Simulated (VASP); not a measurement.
A run of VASP 6.6.1 is set up as follows.

INCAR

```
SYSTEM = SiGe5
PREC = Accurate
ENCUT = 520
EDIFF = 1E-6
ISMEAR = 0
SIGMA = 0.1
LREAL = .False.
LASPH = .True.
NELM = 60
ALGO = Normal
ISIF = 2
LWAVE = .False.
LCHARG = .False.
GGA = PE
NBANDS = 46
```

The input KPOINTS:

```
Automatic mesh
0
Gamma
  6 6 2
  0 0 0
```

Contents of POSCAR:

```
SiGe5
1.0
    2.9741705000      0.0000000000      0.0000000000
   -1.4870852500      2.5757072100      0.0000000000
    0.0000000000      0.0000000000     14.5704002900
Si Ge
1 5
Direct
    0.0000000000      0.0000000000      0.0000000000
    0.3333333300      0.6666666700      0.8333333300
    0.6666666700      0.3333333300      0.6666666700
    0.0000000000      0.0000000000      0.5000000000
    0.3333333300      0.6666666700      0.3333333300
    0.6666666700      0.3333333300      0.1666666700
```

Potentials or basis: VASP PAW PBE potentials, release 64 (Si, Ge_d).

Launch:

```sh
$ cat potpaw_PBE.64/Si/POTCAR potpaw_PBE.64/Ge_d/POTCAR > POTCAR
$ mpirun -np 1 vasp_std > vasp.out
```

Problem. Predict the band gap on the k mesh.

Solution. Zero (bands 37 and 38 overlap by 9.26 eV).

Problem. Predict the largest force.

Solution. 0.349 eV/Å.

Problem. Predict the pressure.

Solution. 2.1 GPa.

Forces on the atoms (eV/Å):
```
Si   0.000  0.000  0.000
Ge   0.000  0.000  0.349
Ge   0.000  0.000 -0.004
Ge   0.000  0.000  0.000
Ge   0.000  0.000  0.004
Ge   0.000  0.000 -0.349
```

Caveat: the k points lie up to 0.41 Å⁻¹ apart, too coarse for converged energies and pressures of a metal.

A run of the PBE single point behind this (6 atoms in its input) took 71 s of wall time on one MPI rank of AMD EPYC 7R13 (Zen 3). The host was shared with other jobs.
